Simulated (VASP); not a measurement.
Wanted: the native input for a VASP 6.6.1 run.

* Task: single point
* Functional: PBE
* Potentials or basis: VASP PAW PBE potentials, release 64 (Ti_sv, Pt, C, N)
* Cutoff: 520 eV
* k mesh: 6 × 6 × 6
* Occupations: gaussian, width 0.1 eV
* Spin: collinear spin
* Starting moments: [1.08, 0.0, 0.0, 0.0, 0.0, 0.0, 0.0, 0.0, 0.0, 0.0, 0.0, 0.0, 0.0, 0.0] μB
* Dipole correction: no
* Further INCAR settings: ALGO = Normal; EDIFF = 1e-06; NBANDS = 55

The structure of TiPtC6N6 lies in POSCAR:

```
TiPtC6N6
1.0
    0.0000000000      5.3075613945      5.3075613945
    5.3075613945      0.0000000000      5.3075613945
    5.3075613945      5.3075613945      0.0000000000
Ti Pt C N
1 1 6 6
Direct
    0.5000000000      0.5000000000      0.5000000000
    0.0000000000      0.0000000000      0.0000000000
    0.8100596108      0.1899403892      0.1899403892
    0.1899403892      0.8100596108      0.1899403892
    0.1899403892      0.1899403892      0.8100596108
    0.1899403892      0.8100596108      0.8100596108
    0.8100596108      0.1899403892      0.8100596108
    0.8100596108      0.8100596108      0.1899403892
    0.7003399776      0.2996600224      0.2996600224
    0.2996600224      0.7003399776      0.2996600224
    0.2996600224      0.2996600224      0.7003399776
    0.2996600224      0.7003399776      0.7003399776
    0.7003399776      0.2996600224      0.7003399776
    0.7003399776      0.7003399776      0.2996600224
```

The input as run:

INCAR

```
SYSTEM = TiPtC6N6
ALGO = Normal
EDIFF = 1E-6
ENCUT = 520
GGA = PE
ISIF = 2
ISMEAR = 0
ISPIN = 2
LASPH = .TRUE.
LCHARG = .FALSE.
LMAXMIX = 4
LORBIT = 11
LREAL = .FALSE.
LWAVE = .FALSE.
MAGMOM = 1.08 0 0 0 0 0 0 0 0 0 0 0 0 0
NBANDS = 55
NELM = 150
PREC = Accurate
SIGMA = 0.1
```

KPOINTS

```
k-points
0
G
  6 6 6
  0 0 0
```

Potentials or basis: VASP PAW PBE potentials, release 64 (Ti_sv, Pt, C, N).

Run with:

```sh
$ cat potpaw_PBE.64/Ti_sv/POTCAR potpaw_PBE.64/Pt/POTCAR potpaw_PBE.64/C/POTCAR potpaw_PBE.64/N/POTCAR > POTCAR
$ mpirun -np 1 vasp_std > vasp.out
```

It gave:

```json
{
  "Pressure": "0.3 GPa",
  "Largest force": "0.436 eV/Å",
  "Band gap on the k mesh": "zero (filled and empty bands overlap)",
  "Net moment": "2.00 μB per cell",
  "Site moments": "Ti +1.22; Pt +0.01; C +0.06; N -0.03 μB",
  "Valence electrons inside the program's atomic spheres": "Ti 10.17; Pt 9.94; C 2.61; N 3.89"
}
```

Caveat: spin-orbit coupling is left out, which moves the levels of the heavy elements.

It took 20 min on 1 thread of Oxide Virtual Turin-like Processor (shared host), peak memory 0.79 GiB.
